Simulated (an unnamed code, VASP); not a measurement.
# Fe3N2 in VASP and in the unnamed code

```
Fe N
1.0
     3.72675    0.00000    0.00000
     0.00000    3.72675    0.00000
     0.00000    0.00000    3.72675
Fe N
3 2
Direct
  0.00000 0.50000 0.50000
  0.50000 0.00000 0.50000
  0.50000 0.50000 0.00000
  0.50000 0.50000 0.50000
  0.00000 0.00000 0.00000
```

Alike in both runs: functional PBE; k mesh 3 × 3 × 3; occupations gaussian, width 0.15 eV; collinear spin.

The unnamed code relaxed the structure, and its values are those at the end. VASP's run is a single point on that final structure, the one shown.

```csv
,VASP,unnamed code
version,VASP 6.6.1,unnamed code
potentials or method,"VASP PAW PBE potentials, release 64 (Fe, N)","scalar-relativistic, plane waves, PAW"
plane-wave cutoff (eV),600,420
valence electrons in the cell,34,58
```

The unnamed code gave:

```
gap on the k mesh at the Fermi level (eV)                     : none
pressure (GPa)                                                : -0.3
net moment per atom (μB)                                      : 1.48
size of the moment on the site where the two differ most (μB) : 2.14
```

Question: What did VASP give for the same quantities?

Answer: gap on the k mesh at the Fermi level (eV): none; pressure (GPa): 0.8; net moment per atom (μB): 1.48; size of the moment on the site where the two differ most (μB): 2.37.

Site moments also hang on the region over which each program counts them. A gap of «none» marks a metal or a gap that the smearing closes. VASP's potentials hold 34 valence electrons a cell and the unnamed code's 58, so a difference there can come from the potentials and not from the codes.

The k mesh is coarse, so the values compare programs but aren't converged.

Cost of the runs:

- unnamed code: 14 s of wall time on 1 thread of an Arm Neoverse V1, started by `dft run input.yaml --threads 1 --pin off --max-ram 2560MiB --backend cpu --events-out ev --progress --plain --runs-dir out`.

Each time is that of a single run on a shared host, so it is rough. The unnamed code's time covers its whole relaxation, of 5 steps. The unnamed code was a development build. These times show the scale of the cost.
